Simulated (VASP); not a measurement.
# GaAs in VASP: notebook

Runs on GaAs. Level: PBE+D3(BJ). Tasks: single point.

Program: VASP 6.6.1. These are calculated values, not measurements. Logs are shortened: lines on timing, memory, paths and dates and some standing lists are left out, and cuts for length are marked.

## Step 1: The cell of the first run

The cell holds a slab with vacuum, 4 atoms: a = 4.024 Å, b = 4.024 Å, c = 18.675 Å, α = 90.00°, β = 90.00°, γ = 120.00°.

## Step 2: Single point, PBE+D3(BJ) (layers slid over each other)

INCAR reads:

```
ALGO = Normal
DIPOL = 0.5 0.5 0.369
EDIFF = 1E-6
ENCUT = 400
GGA = PE
GGA_COMPAT = False
IDIPOL = 3
ISIF = 2
ISMEAR = 0
IVDW = 12
LASPH = True
LCHARG = True
LDIPOL = True
LELF = True
LREAL = False
LVACPOTAV = True
LVHAR = True
LWAVE = False
NBANDS = 26
NELM = 120
NELMDL = -8
PREC = Accurate
SIGMA = 0.05
```

KPOINTS reads:

```
k-points
0
Gamma
  9 9 1
```

POSCAR reads:

```
GaAs
1.0
    4.0241507464      0.0000000000      0.0000000000
   -2.0120753732      3.4850167751      0.0000000000
    0.0000000000      0.0000000000     18.6752064610
Ga As
2 2
Direct
    0.3333333333      0.6666666667      0.2724255414
    1.0000000000      0.0000000000      0.4971943138
    0.6666666667      0.3333333333      0.2409611915
    0.6666666667      0.3333333333      0.4657299639
```

Potentials or basis: VASP PAW PBE potentials, release 64 (Ga_d, As).

Launch:

```bash
$ cat potpaw_PBE.64/Ga_d/POTCAR potpaw_PBE.64/As/POTCAR > POTCAR
$ mpirun -np 1 vasp_std > vasp.out
```

OUTCAR:

```text
EDIFF = 1E-6
   ENCUT = 400
   GGA = PE
   ISIF = 2
   ISMEAR = 0
   IVDW = 12
   LASPH = True
   LREAL = False
   NELM = 120
   NELMDL = -8
   PREC = Accurate
 IVDW          = 12

 ion  position               nearest neighbor table
   1  0.333  0.667  0.272-   3 2.40   3 2.40   3 2.40
   2  0.000  0.000  0.497-   4 2.40   4 2.40   4 2.40
   3  0.667  0.333  0.241-   1 2.40   1 2.40   1 2.40
   4  0.667  0.333  0.466-   2 2.40   2 2.40   2 2.40

  LATTYP: Found a hexagonal cell.
 ALAT       =     4.0241507464
 C/A-ratio  =     4.6407820278

  Lattice vectors:

 A1 = (   4.0241507464,   0.0000000000,   0.0000000000)
 A2 = (  -2.0120753732,   3.4850167751,   0.0000000000)
 A3 = (   0.0000000000,   0.0000000000,  18.6752064610)

Analysis of symmetry for initial positions (statically):
=====================================================================
 Subroutine PRICEL returns:
 Original cell was already a primitive cell.

 Routine SETGRP: Setting up the symmetry group for a
 hexagonal supercell.

 Subroutine GETGRP returns: Found  6 space group operations
 (whereof  6 operations were pure point group operations)
 out of a pool of 24 trial point group operations.

The static configuration has the point symmetry C_3v.

Analysis of symmetry for dynamics (positions and initial velocities):
=====================================================================
 Subroutine PRICEL returns:
 Original cell was already a primitive cell.

 Routine SETGRP: Setting up the symmetry group for a
 hexagonal supercell.

 Subroutine GETGRP returns: Found  6 space group operations
 (whereof  6 operations were pure point group operations)
 out of a pool of 24 trial point group operations.

The dynamic configuration has the point symmetry C_3v.

 Subroutine INISYM returns: Found  6 space group operations
 (whereof  6 operations are pure point group operations),
 and found     1 'primitive' translations

----------------------------------------------------------------------------------------

                                     Primitive cell

  volume of cell :     261.9054

  direct lattice vectors                    reciprocal lattice vectors
     4.024150746  0.000000000  0.000000000     0.248499637  0.143471332  0.000000000
    -2.012075373  3.485016775  0.000000000     0.000000000  0.286942665  0.000000000
     0.000000000  0.000000000 18.675206461     0.000000000  0.000000000  0.053546931

  length of vectors
     4.024150746  4.024150746 18.675206461     0.286942665  0.286942665  0.053546931

  position of ions in fractional coordinates (direct lattice)
     0.333333333  0.666666667  0.272425541
     0.000000000  0.000000000  0.497194314
     0.666666667  0.333333333  0.240961191
     0.666666667  0.333333333  0.465729964

  ion indices of the primitive-cell ions
   primitive index   ion index
                 1           1
                 2           2
                 3           3
                 4           4

----------------------------------------------------------------------------------------

 KPOINTS: k-points

Automatic generation of k-mesh.
 Grid dimensions read from file:
 generate k-points for:    9    9    1

 Generating k-lattice:

  Cartesian coordinates                     Fractional coordinates (reciprocal lattice)
     0.027611071  0.015941259  0.000000000     0.111111111  0.000000000  0.000000000
     0.000000000  0.031882518  0.000000000     0.000000000  0.111111111  0.000000000
     0.000000000  0.000000000  0.053546931     0.000000000  0.000000000  1.000000000

  Length of vectors
     0.031882518  0.031882518  0.053546931

  Shift w.r.t. Gamma in fractional coordinates (k-lattice)
     0.000000000  0.000000000  0.000000000

 Subroutine IBZKPT returns following result:
 ===========================================

 Found     12 irreducible k-points:

 Following reciprocal coordinates:
            Coordinates               Weight
  0.000000  0.000000  0.000000      1.000000
  0.111111  0.000000  0.000000      6.000000
  0.222222  0.000000  0.000000      6.000000
  0.333333  0.000000  0.000000      6.000000
  0.444444  0.000000  0.000000      6.000000
  0.111111  0.111111  0.000000      6.000000
  0.222222  0.111111  0.000000     12.000000
  0.333333  0.111111  0.000000     12.000000
  0.444444  0.111111  0.000000      6.000000
  0.222222  0.222222  0.000000      6.000000
  0.333333  0.222222  0.000000     12.000000
  0.333333  0.333333  0.000000      2.000000
   k-points           NKPTS =     12   k-points in BZ     NKDIM =     12   number of bands    NBANDS=     26
   number of dos      NEDOS =    301   number of ions     NIONS =      4
   total plane-waves  NPLWV =  98784
   dimension x,y,z NGX =    28 NGY =   28 NGZ =  126
   dimension x,y,z NGXF=    56 NGYF=   56 NGZF=  252
   ions per type =               2   2
   NGX,Y,Z   is equivalent  to a cutoff of  11.57, 11.57, 11.22 a.u.
   NGXF,Y,Z  is equivalent  to a cutoff of  23.13, 23.13, 22.43 a.u.
 SYSTEM =  unknown system
   PREC   = accura    normal or accurate (medium, high low for compatibility)
   ISTART =      0    job   : 0-new  1-cont  2-samecut
   ICHARG =      2    charge: 1-file 2-atom 10-const
   ISPIN  =      1    spin polarized calculation?
   LNONCOLLINEAR =      F non collinear calculations
   LSORBIT =      F    spin-orbit coupling
   LASPH  =      T    aspherical Exc in radial PAW
   ENCUT  =  400.0 eV  29.40 Ry    5.42 a.u.   6.56  6.56 30.45*2*pi/ulx,y,z
   NELM   =    120;   NELMIN=  2; NELMDL= -8     # of ELM steps
   EDIFF  = 0.1E-05   stopping-criterion for ELM
   LREAL  =      F    real-space projection
   EDIFFG = 0.1E-04   stopping-criterion for IOM
   NSW    =      0    number of steps for IOM
   IBRION =     -1    ionic relax: 0-MD 1-quasi-New 2-CG
   NFREE  =      0    steps in history (QN), initial steepest desc. (CG)
   ISIF   =      2    stress and relaxation
   ISYM   =      2    0-nonsym 1-usesym 2-fastsym
   POTIM  = 0.5000    time-step for ionic-motion
   TEBEG  =    0.0;   TEEND  =   0.0 temperature during run
   PSTRESS=    0.0 pullay stress
   NELECT =      36.0000    total number of electrons
   NUPDOWN=      -1.0000    fix difference up-down
   EMIN   =  10.00;   EMAX   =-10.00  energy-range for DOS
   EFERMI =   0.00;   METHOD = LEGACY
   ISMEAR =     0;   SIGMA  =   0.05  broadening in eV -4-tet -1-fermi 0-gaus
   EFERMI_NEDOS =   21; number of points for ismear=-14 and -15
   IALGO  =     38    algorithm
   IMIX   =      4    mixing-type and parameters
     AMIX     =   0.40;   BMIX     =  1.00
     AMIX_MAG =   1.60;   BMIX_MAG =  1.00
  volume/ion in A,a.u.               =      65.48       441.86
  Fermi-wavevector in a.u.,A,eV,Ry     =   0.844878  1.596588  9.712102  0.713819
  Thomas-Fermi vector in A             =   1.959977
   LORBIT       =      0    0 simple, 1 ext, 2 COOP (PROOUT), +10 PAW based schemes
   GGA     = PE    functional components
   LHFCALC =     F    Hartree Fock is set to
   AEXX    =    0.0000 exact exchange contribution
   IVDW    =    12    specifies the selected vdW correction
   LEPSILON=     F    determine dielectric tensor
   LRPA    =     F    only Hartree local field effects (RPA)
 non-spin polarized calculation
 Gauss-broadening in eV      SIGMA  =   0.05
  energy-cutoff  :      400.00
  volume of cell :      261.91
 maximum number of plane-waves:      4837
 NGX is ok and might be reduce to    28
   NGX = 13   NGY = 13   NGZ = 61

 number of electron      36.0000002 magnetization

 dipolmoment           0.000000      0.000000     -0.095875 electrons x Angstroem

 Free energy of the ion-electron system (eV)
  ---------------------------------------------------
  ext. energy  EPLUGINS =         0.00000000
  ---------------------------------------------------
  free energy    TOTEN  =       -14.89681252 eV

  energy without entropy =      -14.89681252  energy(sigma->0) =      -14.89681252

 E-fermi :  -1.5595     XC(G=0):  -4.2181

 val. band max:       -1.7694698211   @ k =   0.3333   0.3333   0.0000
 cond. band min:      -1.3008376311   @ k =   0.0000   0.0000   0.0000
 fundamental gap:      0.4686321900
 Fermi energy:        -1.5594955517

 k-point     1 :       0.0000    0.0000    0.0000
  band No.  band energies     occupation
      1     -16.9718      2.00000
      2     -16.8739      2.00000
      3     -16.8739      2.00000
      4     -16.8147      2.00000
      5     -16.8147      2.00000
      6     -16.4789      2.00000
[... 18 lines left out ...]
     25       2.8905      0.00000
     26       3.0535      0.00000

 k-point     2 :       0.1111    0.0000    0.0000
  band No.  band energies     occupation
      1     -16.9682      2.00000
      2     -16.8776      2.00000
      3     -16.8728      2.00000
      4     -16.8163      2.00000
      5     -16.8116      2.00000
      6     -16.4751      2.00000
[... 18 lines left out ...]
     25       2.9623      0.00000
     26       3.0332      0.00000

 k-point     3 :       0.2222    0.0000    0.0000
  band No.  band energies     occupation
      1     -16.9607      2.00000
      2     -16.8855      2.00000
      3     -16.8706      2.00000
      4     -16.8203      2.00000
      5     -16.8030      2.00000
      6     -16.4667      2.00000
[... 18 lines left out ...]
     25       3.5843      0.00000
     26       4.0510      0.00000

 k-point     4 :       0.3333    0.0000    0.0000
  band No.  band energies     occupation
      1     -16.9560      2.00000
      2     -16.8914      2.00000
      3     -16.8690      2.00000
      4     -16.8246      2.00000
      5     -16.7922      2.00000
      6     -16.4604      2.00000
[... 18 lines left out ...]
     25       4.4997      0.00000
     26       5.1185      0.00000
[... 148 lines left out ...]
      1     -16.9503      2.00000
      2     -16.8944      2.00000
      3     -16.8705      2.00000
      4     -16.8245      2.00000
      5     -16.7911      2.00000
      6     -16.4540      2.00000
[... 18 lines left out ...]
     25       3.8712      0.00000
     26       4.1462      0.00000

 k-point    11 :       0.3333    0.2222    0.0000
  band No.  band energies     occupation
      1     -16.9472      2.00000
      2     -16.8959      2.00000
      3     -16.8712      2.00000
      4     -16.8255      2.00000
      5     -16.7879      2.00000
      6     -16.4498      2.00000
[... 18 lines left out ...]
     25       4.3310      0.00000
     26       5.2020      0.00000

 k-point    12 :       0.3333    0.3333    0.0000
  band No.  band energies     occupation
      1     -16.9439      2.00000
      2     -16.8972      2.00000
      3     -16.8721      2.00000
      4     -16.8251      2.00000
      5     -16.7884      2.00000
      6     -16.4461      2.00000
[... 18 lines left out ...]
     25       4.6039      0.00000
     26       5.4549      0.00000

------------------------ aborting loop because EDIFF is reached ----------------------------------------

 Edisp (eV)   -0.73250

 E8    (eV) :    -0.3368

  FORCE on cell =-STRESS in cart. coord.  units (eV):
  Direction    XX          YY          ZZ          XY          YZ          ZX
  --------------------------------------------------------------------------------------
  -------------------------------------------------------------------------------------
  Total      -0.16871    -0.16871    -0.04424    -0.00000     0.00000     0.00000
  in kB      -1.03204    -1.03204    -0.27064    -0.00000     0.00000     0.00000
  external pressure =       -0.78 kB  Pullay stress =        0.00 kB

 VOLUME and BASIS-vectors are now :
 -----------------------------------------------------------------------------
  energy-cutoff  :      400.00
  volume of cell :      261.91
      direct lattice vectors                 reciprocal lattice vectors
     4.024150746  0.000000000  0.000000000     0.248499637  0.143471332  0.000000000
    -2.012075373  3.485016775  0.000000000     0.000000000  0.286942665  0.000000000
     0.000000000  0.000000000 18.675206461     0.000000000  0.000000000  0.053546931

 POSITION                                       TOTAL-FORCE (eV/Angst)
 -----------------------------------------------------------------------------------
     -0.00000      2.32334      5.08760        -0.000000      0.000000      0.068475
      0.00000      0.00000      9.28521         0.000000      0.000000      0.089889
      2.01208      1.16167      4.50000         0.000000     -0.000000     -0.065627
      2.01208      1.16167      8.69760         0.000000      0.000000     -0.092736
 -----------------------------------------------------------------------------------
    total drift:                                0.000003     -0.000002      0.002028

  FREE ENERGIE OF THE ION-ELECTRON SYSTEM (eV)
  ---------------------------------------------------
  free  energy   TOTEN  =       -15.6293087915 eV

  energy  without entropy=      -15.6293087915  energy(sigma->0) =      -15.62930879

 vacuum level on the upper side and lower side of the slab         2.355         3.592
```

It took 1.9 min on 1 thread of Intel Xeon (Emerald Rapids), shared host; peak memory 0.32 GiB.

What came out:

- Free energy: -15.6293 eV
- Largest force: 0.093 eV/Å
- Band gap on the k mesh: 0.47 eV (least direct gap 0.80 eV)
- Dispersion energy per atom: -0.183 eV

Forces in eV/Å, atoms in the order of the input:
```
Ga   0.000  0.000  0.068
Ga   0.000  0.000  0.090
As   0.000  0.000 -0.066
As   0.000  0.000 -0.093
```

Levels at points of the mesh, in eV from the valence-band top:
```
           k point  band 16  band 17  band 18  band 19  band 20  band 21
(0.00, 0.00, 0.00)    -0.87    -0.33    -0.33     0.47     0.98     2.66
```

Caveat: the cell differs from its parent crystal (layers slid over each other); semilocal functionals underestimate gaps, and a narrow one can read as zero.

## Step 3: Single point, PBE+D3(BJ) (layers slid over each other)

INCAR reads:

```
PREC     = Accurate       # precision mode
ENCUT    = 400            # plane-wave cutoff, eV
EDIFF    = 1E-6           # SCF threshold, eV
ISMEAR   = 0              # smearing method
SIGMA    = 0.05           # smearing width, eV
LREAL    = False          # projectors in reciprocal space
LASPH    = True           # aspherical terms in the spheres
NELM     = 120            # most SCF steps
ALGO     = Normal         # electronic algorithm
ISIF     = 2              # what is computed and relaxed
LWAVE    = False          # write WAVECAR
LCHARG   = False          # write CHGCAR
LDIPOL   = True         
IDIPOL   = 3            
DIPOL    = 0.5 0.5 0.376
GGA      = PE             # functional
IVDW     = 12             # dispersion correction
NBANDS   = 26             # bands
GGA_COMPAT= False        
NELMDL   = -8
```

KPOINTS reads:

```
Automatic mesh
0
Gamma
  9 9 1
```

POSCAR reads:

```
GaAs
1.0
    4.0241507464      0.0000000000      0.0000000000
   -2.0120753732      3.4850167751      0.0000000000
    0.0000000000      0.0000000000     18.6752064610
Ga As
2 2
Direct
    0.3333333333      0.6666666667      0.2724255414
    1.0000000000      0.0000000000      0.5105810466
    0.6666666667      0.3333333333      0.2409611915
    0.6666666667      0.3333333333      0.4791166967
```

Potentials or basis: VASP PAW PBE potentials, release 64 (Ga_d, As).

Launch:

```bash
$ cat potpaw_PBE.64/Ga_d/POTCAR potpaw_PBE.64/As/POTCAR > POTCAR
$ mpirun -np 1 vasp_std > vasp.out
```

Run time: 2.1 min. Hardware: 1 thread of Intel Xeon 8481C, shared host; peak memory 0.32 GiB.

It converged, with:

| Property | Result |
| --- | --- |
| Free energy | -15.6210 eV |
| Largest force | 0.097 eV/Å |
| Band gap on the k mesh | 0.49 eV (least direct gap 0.72 eV) |
| Dispersion energy per atom | -0.176 eV |

Forces on the atoms (eV/Å):
```
Ga   0.000  0.000  0.076
Ga   0.000  0.000  0.041
As   0.000  0.000 -0.019
As   0.000  0.000 -0.097
```

Levels at points of the mesh, in eV from the valence-band top:
```
           k point  band 14  band 15  band 16  band 17  band 18  band 19  band 20  band 21  band 22  band 23
(0.00, 0.00, 0.00)    -2.46    -0.83    -0.83    -0.23    -0.23     0.49     1.09     2.66     4.04     4.31
```

Caveat: the cell differs from its parent crystal (layers slid over each other); semilocal functionals underestimate gaps, and a narrow one can read as zero.
